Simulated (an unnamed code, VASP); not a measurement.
## Sb: VASP beside the unnamed code

INCAR

```
SYSTEM = Sb
PREC = Accurate
ENCUT = 520
EDIFF = 1E-7
ISMEAR = 0
SIGMA = 0.1
LREAL = .FALSE.
LASPH = .TRUE.
NELM = 80
ALGO = Fast
ISIF = 2
LWAVE = .FALSE.
LCHARG = .TRUE.
GGA = PS
LELF = .TRUE.
LVHAR = .TRUE.
NBANDS = 18
```

The input KPOINTS:

```
regular mesh
0
G
  12 12 12
  0 0 0
```

Contents of POSCAR:

```
Sb
1.0
   -4.1178245762      4.1178245762      2.0392397585
    4.1178245762     -4.1178245762      2.0392397585
    4.1178245762      4.1178245762     -2.0392397585
Sb
4
Direct
    0.3461050359      0.1538949641      0.5000000000
    0.8461050359      0.3461050359      0.1922100717
    0.6538949641      0.8461050359      0.5000000000
    0.1538949641      0.6538949641      0.8077899283
```

Input for the unnamed code:

```yaml
crystal:
  lattice:
    - [-4.1178245762, 4.1178245762, 2.0392397585]
    - [4.1178245762, -4.1178245762, 2.0392397585]
    - [4.1178245762, 4.1178245762, -2.0392397585]
  atoms:
    - { symbol: Sb, position: [0.3461050359, 0.1538949641, 0.5] }
    - { symbol: Sb, position: [0.8461050359, 0.3461050359, 0.1922100717] }
    - { symbol: Sb, position: [0.6538949641, 0.8461050359, 0.5] }
    - { symbol: Sb, position: [0.1538949641, 0.6538949641, 0.8077899283] }
basis:
  ecutwfc: 420
kpoints:
  mp_grid: { grid: [12, 12, 12] }
hamiltonian:
  xc: pbesol
scf:
  occupations: { method: gaussian, width: 0.1 }
output:
  forces: true
  stress: true
  eigenvalues: true
  populations: true
```

Alike in both runs: task single point; functional PBEsol; k mesh 12 × 12 × 12; occupations gaussian, width 0.1 eV; no spin polarisation.

```csv
,VASP,unnamed code
version,VASP 6.6.1,unnamed code
potentials or method,"VASP PAW PBE potentials, release 64 (Sb)","scalar-relativistic, plane waves, PAW"
plane-wave cutoff (eV),520,420
valence electrons in the cell,20,60
```

The unnamed code gave:

| Quantity | Value |
| --- | --- |
| gap on the k mesh at the Fermi level (eV) | none |
| pressure (GPa) | -2.8 |
| traceless stress, the component that is largest in VASP (GPa) | -0.25 |
| rms of the force components (eV/Å) | 0.139 |

**Question.** Estimate VASP's values.

**Answer.** gap on the k mesh at the Fermi level (eV): none; pressure (GPa): -2.8; traceless stress, the component that is largest in VASP (GPa): -0.23; rms of the force components (eV/Å): 0.146.

VASP's potentials were made for PBE, not for PBEsol. Atom by atom the forces differ by 0.008 eV/Å (rms over components). A gap of «none» marks a metal or a gap that the smearing closes. With one functional, cell and mesh, what is left measures potentials, basis and numerics. VASP's potentials hold 20 valence electrons a cell and the unnamed code's 60, so a difference there can come from the potentials and not from the codes.

Spin-orbit coupling is off throughout.

Time and hardware:

|  | VASP | unnamed code |
| --- | --- | --- |
| wall time | not given | 93 s |
| run on | 1 core | 1 thread |
| processor | virtual AMD Turin | not recorded |
| launch command | `mpirun -np 1 vasp_std > vasp.out` | `dft run input.yaml --threads 1 --pin off --max-ram 1331MiB --backend cpu --events-out ev --progress --plain --runs-dir out` |

Each run was timed once on a host shared with other jobs, which can slow it. A time includes anything else that the run computed. The unnamed code was a development build.
